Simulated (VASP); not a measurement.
# Ge (I4_1/amd) in VASP: elastic constants with PBEsol

Aim: the elastic constants of Ge with PBEsol.

Everything below comes from runs of VASP 6.6.1. Logs are shortened: lines on timing, memory, paths and dates and some standing lists are left out, and cuts for length are marked.

## 1. The cell of the first run

Symmetry: I4_1/amd, No. 141, tetragonal system. Conventional cell: a = 5.149 Å, b = 5.149 Å, c = 2.795 Å, α = 90.00°, β = 90.00°, γ = 90.00°. Ge (site symmetry -4m2) has 10 Ge at 2.67 to 3.32 Å within 3.5 Å.

## 2. Elastic constants, PBEsol

Contents of INCAR:

```
SYSTEM = Ge
PREC = Accurate
ENCUT = 600
EDIFF = 1E-8
ISMEAR = -1
SIGMA = 0.05
LREAL = .FALSE.
LASPH = .TRUE.
NELM = 60
ALGO = Normal
ISIF = 3
LWAVE = .FALSE.
LCHARG = .FALSE.
GGA = PS
IBRION = 6
NFREE = 2
POTIM = 0.015
NSW = 1
```

Contents of KPOINTS:

```
Automatic mesh
0
G
  8 8 8
  0 0 0
```

Contents of POSCAR:

```
Ge
1.0
   -2.5744897190      2.5744897190      1.3974126432
    2.5744897190     -2.5744897190      1.3974126432
    2.5744897190      2.5744897190     -1.3974126432
Ge
2
Direct
    0.5000000000      0.5000000000      0.0000000000
    0.2500000000      0.7500000000      0.5000000000
```

Potentials or basis: VASP PAW PBE potentials, release 64 (Ge_d).

On the command line:

```bash
cat potpaw_PBE.64/Ge_d/POTCAR > POTCAR
mpirun -np 1 vasp_std > vasp.out
```

OUTCAR:

```text
SYSTEM = Ge
   PREC = Accurate
   ENCUT = 600
   EDIFF = 1E-8
   ISMEAR = -1
   LREAL = .FALSE.
   LASPH = .TRUE.
   NELM = 60
   ISIF = 3
   GGA = PS
   IBRION = 6
   NFREE = 2
   POTIM = 0.015
   NSW = 1

 ion  position               nearest neighbor table
   1  0.500  0.500  0.000-   2 2.67   2 2.67   2 2.67   2 2.67
   2  0.250  0.750  0.500-   1 2.67   1 2.67   1 2.67   1 2.67

  LATTYP: Found a body centered tetragonal cell.
 ALAT       =     5.1489794380
 C/A-ratio  =     0.5427920853

  Lattice vectors:

 A1 = (  -2.5744897190,   2.5744897190,   1.3974126432)
 A2 = (   2.5744897190,  -2.5744897190,   1.3974126432)
 A3 = (   2.5744897190,   2.5744897190,  -1.3974126432)

Analysis of symmetry for initial positions (statically):
=====================================================================
 Subroutine PRICEL returns:
 Original cell was already a primitive cell.

 Routine SETGRP: Setting up the symmetry group for a
 body centered tetragonal supercell.

 Subroutine GETGRP returns: Found 16 space group operations
 (whereof  8 operations were pure point group operations)
 out of a pool of 16 trial point group operations.

The static configuration has the point symmetry D_2d.
 The point group associated with its full space group is D_4h.

Analysis of symmetry for dynamics (positions and initial velocities):
=====================================================================
 Subroutine PRICEL returns:
 Original cell was already a primitive cell.

 Routine SETGRP: Setting up the symmetry group for a
 body centered tetragonal supercell.

 Subroutine GETGRP returns: Found 16 space group operations
 (whereof  8 operations were pure point group operations)
 out of a pool of 16 trial point group operations.

The dynamic configuration has the point symmetry D_2d.
 The point group associated with its full space group is D_4h.

 Subroutine INISYM returns: Found 16 space group operations
 (whereof  8 operations are pure point group operations),
 and found     1 'primitive' translations

----------------------------------------------------------------------------------------

                                     Primitive cell

  volume of cell :      37.0482

  direct lattice vectors                    reciprocal lattice vectors
    -2.574489719  2.574489719  1.397412643     0.000000000  0.194213244  0.357804119
     2.574489719 -2.574489719  1.397412643     0.194213244  0.000000000  0.357804119
     2.574489719  2.574489719 -1.397412643     0.194213244  0.194213244  0.000000000

  length of vectors
     3.899840602  3.899840602  3.899840602     0.407114937  0.407114937  0.274659004

  position of ions in fractional coordinates (direct lattice)
     0.500000000  0.500000000  0.000000000
     0.250000000  0.750000000  0.500000000

  ion indices of the primitive-cell ions
   primitive index   ion index
                 1           1
                 2           2

----------------------------------------------------------------------------------------

 KPOINTS: Automatic mesh

Automatic generation of k-mesh.
 Grid dimensions read from file:
 generate k-points for:    8    8    8

 Generating k-lattice:

  Cartesian coordinates                     Fractional coordinates (reciprocal lattice)
     0.000000000  0.024276656  0.044725515     0.125000000  0.000000000  0.000000000
     0.024276656  0.000000000  0.044725515     0.000000000  0.125000000  0.000000000
     0.024276656  0.024276656  0.000000000     0.000000000  0.000000000  0.125000000

  Length of vectors
     0.050889367  0.050889367  0.034332375

  Shift w.r.t. Gamma in fractional coordinates (k-lattice)
     0.000000000  0.000000000  0.000000000

 Subroutine IBZKPT returns following result:
 ===========================================

 Found     59 irreducible k-points:

 Following reciprocal coordinates:
[... 49 lines left out ...]
   NFREE  =      2    steps in history (QN), initial steepest desc. (CG)
   ISIF   =      3    stress and relaxation
   ISYM   =      2    0-nonsym 1-usesym 2-fastsym
   POTIM  = 0.0150    time-step for ionic-motion
   TEBEG  =    0.0;   TEEND  =   0.0 temperature during run
   PSTRESS=    0.0 pullay stress
   NELECT =      28.0000    total number of electrons
   NUPDOWN=      -1.0000    fix difference up-down
   EMIN   =  10.00;   EMAX   =-10.00  energy-range for DOS
   EFERMI =   0.00;   METHOD = LEGACY
   ISMEAR =    -1;   SIGMA  =   0.05  broadening in eV -4-tet -1-fermi 0-gaus
   EFERMI_NEDOS =   21; number of points for ismear=-14 and -15
   IALGO  =     38    algorithm
   IMIX   =      4    mixing-type and parameters
     AMIX     =   0.40;   BMIX     =  1.00
     AMIX_MAG =   1.60;   BMIX_MAG =  1.00
  volume/ion in A,a.u.               =      18.52       125.01
  Fermi-wavevector in a.u.,A,eV,Ry     =   1.491209  2.817976 30.255333  2.223704
  Thomas-Fermi vector in A             =   2.603893
   LORBIT       =      0    0 simple, 1 ext, 2 COOP (PROOUT), +10 PAW based schemes
   GGA     = PS    functional components
   LHFCALC =     F    Hartree Fock is set to
   AEXX    =    0.0000 exact exchange contribution
   IVDW    =     0    specifies the selected vdW correction
   LEPSILON=     F    determine dielectric tensor
   LRPA    =     F    only Hartree local field effects (RPA)
 finite differences with symmetry
 non-spin polarized calculation
  energy-cutoff  :      600.00
  volume of cell :       37.05
 maximum number of plane-waves:      1258
   NGX = 15   NGY = 15   NGZ = 15

--------------------------------------- Ionic step        1  -------------------------------------------

 number of electron      28.0000000 magnetization

 Free energy of the ion-electron system (eV)
  ---------------------------------------------------
  ext. energy  EPLUGINS =         0.00000000
  ---------------------------------------------------
  free energy    TOTEN  =        -9.51980198 eV

  energy without entropy =       -9.51268008  energy(sigma->0) =       -9.51624103

------------------------ aborting loop because EDIFF is reached ----------------------------------------

  FORCE on cell =-STRESS in cart. coord.  units (eV):
  Direction    XX          YY          ZZ          XY          YZ          ZX
  --------------------------------------------------------------------------------------
  -------------------------------------------------------------------------------------
  Total       -0.5227065     -0.5227065      0.5574021      0.0000000     -0.0000000      0.0000000
  in kB      -22.6048450    -22.6048450     24.1052798      0.0000000     -0.0000000      0.0000000
  external PRESSURE =      -7.0348034 kB  Pullay stress =       0.0000000 kB
[... 89 lines left out ...]
  FREE ENERGIE OF THE ION-ELECTRON SYSTEM (eV)
  ---------------------------------------------------
  free  energy   TOTEN  =        -9.5229698420 eV

  energy  without entropy=       -9.5153987843  energy(sigma->0) =       -9.51918431

[... ionic steps 4 to 14 ...]

--------------------------------------- Ionic step       15  -------------------------------------------

 number of electron      28.0000001 magnetization

------------------------ aborting loop because EDIFF is reached ----------------------------------------
[... 67 lines left out ...]
--------------------------------------- Ionic step       17  -------------------------------------------

 number of electron      28.0000005 magnetization

 Free energy of the ion-electron system (eV)
  ---------------------------------------------------
  ext. energy  EPLUGINS =         0.00000000
  ---------------------------------------------------
  free energy    TOTEN  =        -9.51973582 eV

  energy without entropy =       -9.51259290  energy(sigma->0) =       -9.51616436

 E-fermi :   6.6111     XC(G=0): -11.4701

 val. band max:        6.5543510815   @ k =  -0.2500   0.2500   0.2500
 cond. band min:       6.6992766691   @ k =   0.3750   0.3750   0.1250
 fundamental gap:      0.1449255876
 Fermi energy:         6.6111307540

 k-point     1 :       0.0000    0.0000    0.0000
  band No.  band energies     occupation
      1     -18.0200      2.00000
      2     -17.9694      2.00000
      3     -17.9441      2.00000
      4     -17.9370      2.00000
      5     -17.8345      2.00000
      6     -17.8299      2.00000
[... 481 lines left out ...]
      5     -17.8752      2.00000
      6     -17.8374      2.00000
[... 10 lines left out ...]
     17      10.7239      0.00000
     18      11.9589      0.00000

 [... further k-points ...]

------------------------ aborting loop because EDIFF is reached ----------------------------------------

  FORCE on cell =-STRESS in cart. coord.  units (eV):
  Direction    XX          YY          ZZ          XY          YZ          ZX
  --------------------------------------------------------------------------------------
  -------------------------------------------------------------------------------------
  Total       -0.4814325     -0.5655822      0.5557458      0.0000000      0.0000000      0.0000000
  in kB      -20.8199195    -24.4590369     24.0336525      0.0000000      0.0000000      0.0000000
  external PRESSURE =      -7.0817680 kB  Pullay stress =       0.0000000 kB
[... 17 lines left out ...]
  FREE ENERGIE OF THE ION-ELECTRON SYSTEM (eV)
  ---------------------------------------------------
  free  energy   TOTEN  =        -9.5197358227 eV

  energy  without entropy=       -9.5125928973  energy(sigma->0) =       -9.51616436

 INTERNAL STRAIN TENSORS FROM STRAINED CELLS
 ============================================

 INTERNAL STRAIN TENSOR FOR ION    1 for displacements in x,y,z  (eV/Angst):
          X           Y           Z          XY          YZ          ZX
  --------------------------------------------------------------------------------
  x     0.00000    -0.00000     0.00000    -0.00000     0.00000    -1.08309
  y     0.00000     0.00000    -0.00000     0.00000     1.07288     0.00000
  z    -2.77573     2.77544    -0.00000    -0.00000     0.00004     0.00001

 INTERNAL STRAIN TENSORS FROM DISPLACED ATOMS
 ============================================

 INTERNAL STRAIN TENSOR FOR ION    1 for displacements in x,y,z  (eV/Angst):
          X           Y           Z          XY          YZ          ZX
  --------------------------------------------------------------------------------
  x     0.00000     0.00000     0.00000     0.00000     0.00000    -1.14182
  y     0.00000     0.00000     0.00000     0.00000     1.14182     0.00000
  z    -2.80339     2.80339     0.00000     0.00000     0.00000     0.00000

 INTERNAL STRAIN TENSOR FOR ION    2 for displacements in x,y,z  (eV/Angst):
          X           Y           Z          XY          YZ          ZX
  --------------------------------------------------------------------------------
  x     0.00000     0.00000     0.00000     0.00000     0.00000     1.14182
  y     0.00000     0.00000     0.00000     0.00000    -1.14182     0.00000
  z     2.80339    -2.80339     0.00000     0.00000     0.00000     0.00000

 Eigenvectors and eigenvalues of the dynamical matrix
 ----------------------------------------------------

   1 f  =    4.983334 THz    31.311208 2PiTHz  166.226116 cm-1    20.609403 meV
             X         Y         Z           dx          dy          dz
      0.000000  0.000000  1.397413     0.000000   -0.707107    0.000000
      2.574490  0.000000  0.698706     0.000000    0.707107    0.000000
[... 21 lines left out ...]
   6 f  =    0.000000 THz     0.000000 2PiTHz    0.000000 cm-1     0.000000 meV
             X         Y         Z           dx          dy          dz
      0.000000  0.000000  1.397413     0.000000    0.000000    0.707107
      2.574490  0.000000  0.698706     0.000000    0.000000    0.707107

--------------------------------------------------------------------------------------------------------

 ELASTIC MODULI CONTR FROM IONIC RELAXATION (kBar)
 Direction    XX          YY          ZZ          XY          YZ          ZX
 --------------------------------------------------------------------------------
 XX        -536.8864    536.8864      0.0000      0.0000      0.0000      0.0000
 YY         536.8864   -536.8864      0.0000      0.0000      0.0000      0.0000
 ZZ           0.0000      0.0000      0.0000      0.0000      0.0000      0.0000
 XY           0.0000      0.0000      0.0000      0.0000      0.0000      0.0000
 YZ           0.0000      0.0000      0.0000      0.0000    -15.2839      0.0000
 ZX           0.0000      0.0000      0.0000      0.0000      0.0000    -15.2839
 --------------------------------------------------------------------------------

 TOTAL ELASTIC MODULI (kBar)
 Direction    XX          YY          ZZ          XY          YZ          ZX
 --------------------------------------------------------------------------------
 XX        1008.0786    830.6550    408.9884      0.0000     -0.0000      0.0000
 YY         830.6550   1008.0786    408.9884      0.0000      0.0000      0.0000
 ZZ         408.9884    408.9884   1585.1839      0.0000      0.0000      0.0000
 XY           0.0000      0.0000      0.0000    592.1485     -0.0000      0.0000
 YZ          -0.0000      0.0000      0.0000     -0.0000    307.7347      0.0000
 ZX           0.0000      0.0000      0.0000      0.0000      0.0000    307.7346
 --------------------------------------------------------------------------------
```

It took 5.9 min on 1 thread of Intel Xeon 6975P-C (Granite Rapids), shared host; peak memory 0.32 GiB.

Results:

* Voigt bulk modulus: 76 GPa
* Highest phonon frequency at Γ: 166 cm⁻¹

Phonon frequencies in cm⁻¹ (negative: imaginary):
```tsv
q point	frequencies
(0.000, 0.000, 0.000)	0 0 0 69 166 166
```

Elastic tensor in Voigt notation (GPa, in the Cartesian axes of the cell as first typed):
```
 99  81  41   0   0   0
 81  99  41   0   0   0
 41  41 161   0   0   0
  0   0   0  31   0   0
  0   0   0   0  31   0
  0   0   0   0   0  59
```

Clamped-ion elastic tensor (GPa):
```
152  27  41   0   0   0
 27 152  41   0   0   0
 41  41 161   0   0   0
  0   0   0  32   0   0
  0   0   0   0  32   0
  0   0   0   0   0  59
```

On the elastic constants: the pressures along x, y and z are −2.3, −2.3 and 2.4 GPa, from OUTCAR's first "in kB" line. By the convention of its IBRION = 6 tables, VASP leaves the pressure out of the nine constants of the upper-left block (C11, C12, …, C33). The slopes of stress against strain, which give the moduli and decide stability, include it. So each of those nine had the mean of the pressures along its two axes added, and the others, such as C44, are unchanged. For a stress that isn't hydrostatic this is approximate, and the constants may still be off by about 4.7 GPa. That makes C11 99 GPa in place of 101, and the Voigt bulk modulus 76 GPa in place of 77. The table in the OUTCAR excerpt is as VASP printed it.

Caveat: the PAW data sets were made with another functional, which shifts forces and pressure a little.
